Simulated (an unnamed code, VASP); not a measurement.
# MoS2: VASP beside the unnamed code

```
CELL_PARAMETERS angstrom
3.11688 0.00000 0.00000
-1.55844 2.69930 0.00000
0.00000 0.00000 25.08105
ATOMIC_POSITIONS crystal
S 0.33333 0.66667 0.56303
S 0.33333 0.66667 0.69018
Mo 0.66667 0.33333 0.62787
```

Alike in both runs: task single point; functional PBEsol; dispersion D3(BJ); k mesh 12 × 12 × 1; occupations gaussian, width 0.04 eV; no spin polarisation.

```csv
,VASP,unnamed code
version,VASP 6.6.1,unnamed code
potentials or method,"VASP PAW PBE potentials, release 64 (S, Mo_sv)","scalar-relativistic, plane waves, PAW"
plane-wave cutoff (eV),400,420
valence electrons in the cell,26,26
```

The unnamed code gave:

| Property | Result |
| --- | --- |
| gap on the k mesh at the Fermi level (eV) | 1.79 |
| least direct gap on the mesh (eV) | 1.95 |
| rms of the force components (eV/Å) | 0.468 |

Q: What did VASP give for the same quantities?

A: gap on the k mesh at the Fermi level (eV): 1.79; least direct gap on the mesh (eV): 1.95; rms of the force components (eV/Å): 0.466.

VASP's potentials were made for PBE, not for PBEsol, and the unnamed code warns of the same on its side. The unnamed code's warnings: xc potential rough in thin density.

Cost of the runs:

|  | VASP | unnamed code |
| --- | --- | --- |
| wall time | not given | 5.4 s |
| run on | 1 core | 2 threads |
| processor | Intel Xeon 8259CL | AMD EPYC 7R43 (Zen 3) |
| launch command | `mpirun -np 1 vasp_std > vasp.out` | `dft run input.yaml --threads 2 --pin off --max-ram 5120MiB --backend cpu --events-out ev --progress --plain --runs-dir out` |

Each time is that of a single run on a host shared with other jobs, which can slow it. A run may also have computed things that aren't shown. The unnamed code was a development build. These times show the scale of the cost.
